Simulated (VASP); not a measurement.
Wanted: the native input for a VASP 6.6.1 run.

```yaml
Task: single point
Functional: r2SCAN
Potentials_or_basis: VASP PAW PBE potentials, release 64 (Al, Ga_d, N)
Cutoff: 520 eV
k_mesh: 6 × 8 × 4
Occupations: gaussian, width 0.05 eV
Spin: no spin polarisation
Dipole_correction: no
Further_INCAR_settings: ALGO = Normal; EDIFF = 1e-07; NBANDS = 31
```

Al3GaN4:

```xyz
8
Lattice="4.7862 0.0000 0.0001 0.0000 2.9687 0.0000 -0.0031 0.0000 5.2751" Properties=species:S:1:pos:R:3 pbc="T T T"
Al    2.3936    1.4844    0.8823
Al    0.0006    1.4844    4.4042
Al    0.0038    0.0000    1.7495
Ga    2.3886    0.0000    3.5143
N     0.5278    0.0000    3.5149
N     0.5866    1.4844    0.8817
N     2.9907    1.4844    4.4347
N     2.9828    0.0000    1.7190
```

This cell differs from its parent crystal: strain -0.050 along x and y, -0.025 along z.

These files were run (other wordings do the same):

POSCAR

```
Al3GaN4
1.0
    4.7861780897      0.0000000000      0.0000594390
    0.0000000000      2.9687013844      0.0000000000
   -0.0031262050      0.0000000000      5.2751331540
Al Ga N
3 1 4
Direct
    0.5002216619      0.5000000000      0.1672550744
    0.0006683707      0.5000000000      0.8349019373
    0.0010043252      0.0000000000      0.3316444639
    0.4994946877      0.0000000000      0.6662044643
    0.1107069788      0.0000000000      0.6663170124
    0.1226755896      0.5000000000      0.1671322917
    0.6254135998      0.5000000000      0.8406810066
    0.6234137862      0.0000000000      0.3258647496
```

INCAR.step1

```
PREC = Accurate
ENCUT = 520
ISMEAR = 0
SIGMA = 0.05
LREAL = False
LASPH = True
NELM = 80
NBANDS = 31
GGA = PE
ALGO = Normal
EDIFF = 1E-4
LWAVE = True
LCHARG = False
```

INCAR.step2

```
PREC = Accurate
ENCUT = 520
EDIFF = 1E-7
ISMEAR = 0
SIGMA = 0.05
LREAL = False
LASPH = True
NELM = 80
ALGO = Normal
ISIF = 2
LWAVE = False
LCHARG = False
METAGGA = R2SCAN
LMIXTAU = True
NBANDS = 31
ISTART = 1
```

KPOINTS

```
regular mesh
0
Gamma
  6 8 4
```

Potentials or basis: VASP PAW PBE potentials, release 64 (Al, Ga_d, N).

Command:

```bash
$ cat potpaw_PBE.64/Al/POTCAR potpaw_PBE.64/Ga_d/POTCAR potpaw_PBE.64/N/POTCAR > POTCAR
$ cp INCAR.step1 INCAR
$ mpirun -np 1 vasp_std > vasp.out
$ cp INCAR.step2 INCAR
$ mpirun -np 1 vasp_std > vasp.out
```

It gave:

The pressure is 34.5 GPa, the largest force is 0.638 eV/Å and the band gap on the k mesh is 5.18 eV.

Caveat: the cell differs from its parent crystal (strain -0.050 along x and y, -0.025 along z); the stress differs along the axes, from 26 to 39 GPa; the PAW data sets were made with another functional, which shifts forces and pressure a little.

Run time: 4.3 min on 1 thread of Intel(R) Xeon(R) 6975P-C (Granite Rapids) (shared host), peak memory 0.28 GiB.
